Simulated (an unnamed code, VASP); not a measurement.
**One calculation of InAs, two programs**

Contents of INCAR:

```
PREC = Accurate
ENCUT = 520
EDIFF = 1E-6
ISMEAR = -1
SIGMA = 0.02
LREAL = False
LASPH = True
NELM = 60
ALGO = Normal
ISIF = 2
LWAVE = False
LCHARG = False
GGA = PE
NBANDS = 36
```

KPOINTS

```
regular mesh
0
Gamma
  6 4 1
```

File POSCAR:

```
InAs
1.0
    4.3748353786      0.0000000000      0.0000000000
    0.0000000000      6.1869515256      0.0000000000
    0.0000000000      0.0000000000     20.3748000000
In As
3 3
Direct
    0.2500000000      0.0890378777      0.4118285169
    0.7500000000      0.6713863124      0.4999959551
    0.2500000000      0.0890345634      0.5881757522
    0.7500000000      0.8696199484      0.3804418718
    0.2500000000      0.4113088094      0.5000038223
    0.7500000000      0.8696124887      0.6195540817
```

Input for the unnamed code:

```yaml
crystal:
  lattice:
    - [4.3748353786, 0.0, 0.0]
    - [0.0, 6.1869515256, 0.0]
    - [0.0, 0.0, 20.3748]
  atoms:
    - { symbol: In, position: [0.25, 0.0890378777, 0.4118285169] }
    - { symbol: As, position: [0.75, 0.8696199484, 0.3804418718] }
    - { symbol: In, position: [0.75, 0.6713863124, 0.4999959551] }
    - { symbol: As, position: [0.25, 0.4113088094, 0.5000038223] }
    - { symbol: In, position: [0.25, 0.0890345634, 0.5881757522] }
    - { symbol: As, position: [0.75, 0.8696124887, 0.6195540817] }
kpoints:
  mp_grid: { grid: [6, 4, 1] }
scf:
  occupations: { method: fermi_dirac, width: 0.02 }
hamiltonian:
  xc: pbe
  pseudopotentials: { kind: paw }
output:
  forces: true
  stress: true
  eigenvalues: true
  core_levels:
    shells: { In: ["3d"] }
    counted_from: conduction_bottom
    add_spin: false
  write_density: true
  write_potential: true
  elf: true
  volumetric_format: npy
```

Alike in both runs: task single point; functional PBE; k mesh 6 × 4 × 1; occupations fermi-dirac, width 0.02 eV; no spin polarisation.

|  | VASP | unnamed code |
| --- | --- | --- |
| version | VASP 6.6.1 | unnamed code |
| potentials or method | VASP PAW PBE potentials, release 64 (In_d, As) | PAW with the unnamed code's default frozen-core files, scalar-relativistic |
| plane-wave cutoff (eV) | 520 | 420 |
| valence electrons in the cell | 54 | 84 |

|  | VASP | unnamed code | unnamed code less VASP |
| --- | --- | --- | --- |
| rms of the force components (eV/Å) | 0.004 | 0.002 | -0.0020 |

VASP's potentials hold 54 valence electrons a cell and the unnamed code's 84, so a difference there can come from the potentials and not from the codes. The unnamed code's warnings: structure snapped to symmetry, xc potential rough in thin density.

How long it took:

- unnamed code: 29 s of wall time on 2 threads of an Intel Xeon 6975P-C (Granite Rapids), started by `dft run input.yaml --threads 2 --pin off --max-ram 4096MiB --backend cpu --events-out ev --progress --plain --runs-dir out`.

Each run was timed once on a host shared with other jobs, which can slow it. A time includes anything else that the run computed. The unnamed code was a development build.
